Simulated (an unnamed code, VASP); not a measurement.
# TiS2: VASP beside the unnamed code

```xyz
3
Lattice="3.4120 0.0000 0.0000 -1.7060 2.9549 0.0000 0.0000 0.0000 5.6950" Properties=species:S:1:pos:R:3 pbc="T T T"
Ti    0.0000    0.0000    0.0000
S     1.7060    0.9850    4.2713
S     0.0000    1.9699    1.4238
```

Alike in both runs: task single point; functional PBE-based screened hybrid with a share of 0.5 of exact exchange and HFSCREEN = 0.2; k mesh 5 × 5 × 3; occupations fermi-dirac, width 0.05 eV; no spin polarisation.

|  | VASP | unnamed code |
| --- | --- | --- |
| version | VASP 6.6.1 | unnamed code |
| potentials or method | VASP PAW PBE potentials, release 64 (Ti_sv, S) | unnamed-code PAW |
| plane-wave cutoff (eV) | 400 | 420 |
| valence electrons in the cell | 24 | 24 |

VASP gave:

- gap on the k mesh at the Fermi level (eV): 1.62
- least direct gap on the mesh (eV): 2.20
- pressure (GPa): -3.1
- traceless stress, the component that is largest in VASP (GPa): -0.80
- rms of the force components (eV/Å): 0.388

Task: Estimate the unnamed code's values.

Result: gap on the k mesh at the Fermi level (eV): 1.64; least direct gap on the mesh (eV): 2.22; pressure (GPa): -2.6; traceless stress, the component that is largest in VASP (GPa): -0.89; rms of the force components (eV/Å): 0.384.

VASP's potentials were made for PBE, not for PBE-based screened hybrid. Atom by atom the forces differ by 0.005 eV/Å (rms over components). With one functional, cell and mesh, what is left measures potentials, basis and numerics.

The k mesh is coarse, so the values compare programs but aren't converged. Noted on the unnamed code's run: odd divisions of the mesh miss points on the zone boundary, where band edges often lie, so the gap on the mesh can be too wide.

Time and hardware:

- unnamed code: 7.2 s of wall time on 1 NVIDIA H100 GPU, with 2 threads of an AMD EPYC 7R13 (Zen 3).

Each run was timed once on a host shared with other jobs, which can slow it. A run may also have computed things that aren't shown. The unnamed code was a development build.
